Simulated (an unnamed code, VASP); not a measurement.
C in VASP and in the unnamed code

Contents of INCAR:

```
SYSTEM = C
ALGO = Normal
EDIFF = 1E-6
ENCUT = 520
ISIF = 2
ISMEAR = 0
LASPH = .True.
LCHARG = .False.
LREAL = .False.
LWAVE = .False.
NBANDS = 26
NELM = 100
PREC = Accurate
SIGMA = 0.03
```

KPOINTS

```
k-points
0
Gamma
  15 15 3
  0 0 0
```

The input POSCAR:

```
C
1.0
   -1.2226660053     -2.1164534110      0.0000000000
    1.2226660053     -2.1164534110      0.0000000000
    0.4075553351     -1.1758074506     13.4515291704
C
8
Direct
    0.3194075448      0.2777408781      0.1250000000
    0.7916297670      0.6666297670      0.3750000000
    0.2638519893      0.0555186559      0.6250000000
    0.7360742115      0.4444075448      0.8750000000
    0.6528146774      0.6111480107      0.1250000000
    0.1250368996      0.0000368996      0.3750000000
    0.5972591219      0.3889257885      0.6250000000
    0.0694813441     -0.2221853226      0.8750000000
```

Input for the unnamed code:

```yaml
crystal:
  lattice:
    - [-1.2226660053, -2.116453411, 0.0]
    - [1.2226660053, -2.116453411, 0.0]
    - [0.4075553351, -1.1758074506, 13.4515291704]
  atoms:
    - { symbol: C, position: [0.3194075448, 0.2777408781, 0.125] }
    - { symbol: C, position: [0.791629767, 0.666629767, 0.375] }
    - { symbol: C, position: [0.2638519893, 0.0555186559, 0.625] }
    - { symbol: C, position: [0.7360742115, 0.4444075448, 0.875] }
    - { symbol: C, position: [0.6528146774, 0.6111480107, 0.125] }
    - { symbol: C, position: [0.1250368996, 3.68996e-05, 0.375] }
    - { symbol: C, position: [0.5972591219, 0.3889257885, 0.625] }
    - { symbol: C, position: [0.0694813441, -0.2221853226, 0.875] }
basis:
  ecutwfc: 520.0
kpoints:
  mp_grid: { grid: [15, 15, 3] }
hamiltonian:
  xc: lda
  pseudopotentials: { kind: paw, paw: { folder: soft_1 } }
scf:
  occupations: { method: gaussian, width: 0.03 }
output:
  forces: true
  stress: true
  eigenvalues: true
```

Alike in both runs: task single point; functional LDA; k mesh 15 × 15 × 3; occupations gaussian, width 0.03 eV; no spin polarisation.

|  | VASP | unnamed code |
| --- | --- | --- |
| version | VASP 6.6.1 | unnamed code |
| potentials or method | VASP PAW LDA potentials, release 64 (C), cutoff 520 eV | scalar-relativistic, plane waves, PAW |
| valence electrons in the cell | 32 | 32 |

VASP gave:

```
gap on the k mesh at the Fermi level (eV)                     : 0.09
least direct gap on the mesh (eV)                             : 0.09
pressure (GPa)                                                : 0.9
traceless stress, the component that is largest in VASP (GPa) : -1.06
rms of the force components (eV/Å)                            : 0.005
```

**Question.** Which values does the unnamed code return?

**Answer.** gap on the k mesh at the Fermi level (eV): 0.09; least direct gap on the mesh (eV): 0.09; pressure (GPa): 0.0; traceless stress, the component that is largest in VASP (GPa): -0.04; rms of the force components (eV/Å): 0.005.

LDA's correlation is that of Perdew and Zunger in VASP and of Perdew and Wang (1992) in the unnamed code. Atom by atom the forces differ by 0.000 eV/Å (rms over components).

How long it took:

- unnamed code: 23 s of wall time on 4 threads of an Arm Neoverse N1, started by `dft run input.yaml --threads 4 --pin off --max-ram 8192MiB --backend cpu --events-out ev --progress --plain --runs-dir out`.

Each run was timed once on a host shared with other jobs, which can slow it. A run may also have computed things that aren't shown. The unnamed code was a development build.
